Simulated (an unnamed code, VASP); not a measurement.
# Al: VASP beside the unnamed code

POSCAR

```
Al
1.0
   -1.5912186900      1.6608345077      1.6608345077
    1.5912186900     -1.5216028723      1.5216028723
    1.5912186900      1.5216028723     -1.5216028723
Al
1
Direct
    0.0000000000      0.0000000000      0.0000000000
```

The input INCAR.step1:

```
SYSTEM = Al
  ALGO = Normal
  EDIFF = 1E-4
  ENCUT = 520
  GGA = PE
  ISMEAR = 0
  LASPH = .TRUE.
  LCHARG = .FALSE.
  LREAL = .FALSE.
  LWAVE = .TRUE.
  NBANDS = 8
  NELM = 60
  PREC = Accurate
  SIGMA = 0.15
```

INCAR.step2

```
SYSTEM = Al
  ALGO = Normal
  EDIFF = 1E-7
  ENCUT = 520
  ISIF = 2
  ISMEAR = 0
  ISTART = 1
  LASPH = .TRUE.
  LCHARG = .TRUE.
  LELF = .TRUE.
  LMIXTAU = .TRUE.
  LREAL = .FALSE.
  LVHAR = .TRUE.
  LWAVE = .FALSE.
  METAGGA = R2SCAN
  NBANDS = 8
  NELM = 60
  PREC = Accurate
  SIGMA = 0.15
```

The input KPOINTS:

```
k-points
0
G
  20 20 20
  0 0 0
```

Input for the unnamed code:

```yaml
crystal:
  lattice:
    - [-1.59121869, 1.6608345077, 1.6608345077]
    - [1.59121869, -1.5216028723, 1.5216028723]
    - [1.59121869, 1.5216028723, -1.5216028723]
  atoms:
    - { symbol: Al, position: [0.0, 0.0, 0.0] }
basis:
  ecutwfc: 500
kpoints:
  mp_grid: { grid: [20, 20, 20] }
hamiltonian:
  xc: r2scan
scf:
  occupations: { method: gaussian, width: 0.15 }
output:
  forces: true
  stress: true
  eigenvalues: true
```

Change from the starting cell: strain +0.0875 x Voigt [0, 0, 0, 1, 0, 0], atoms carried along.

Alike in both runs: task single point; functional r2SCAN; k mesh 20 × 20 × 20; occupations gaussian, width 0.15 eV; no spin polarisation.

|  | VASP | unnamed code |
| --- | --- | --- |
| version | VASP 6.6.1 | unnamed code |
| potentials or method | VASP PAW PBE potentials, release 64 (Al) | scalar-relativistic, plane waves, PAW |
| plane-wave cutoff (eV) | 520 | 500 |
| valence electrons in the cell | 3 | 3 |

|  | VASP | unnamed code | unnamed code less VASP |
| --- | --- | --- | --- |
| gap on the k mesh at the Fermi level (eV) | none | none | - |
| pressure (GPa) | 1.1 | 1.4 | +0.31 |
| traceless stress, the component that is largest in VASP (GPa) | -5.16 | -5.17 | -0.012 |

VASP's potentials were made for PBE, not for r2SCAN. A gap of «none» marks a metal or a gap that the smearing closes.

Run times:

- unnamed code: 39 s of wall time on 1 thread of an AMD EPYC (Zen 3), started by `dft run input.yaml --threads 1 --pin off --max-ram 2560MiB --backend cpu --events-out ev --progress --plain --runs-dir out`.

Each run was timed once on a shared host, so it is rough. A time includes anything else that the run computed. The unnamed code was a development build. These times show the scale of the cost.
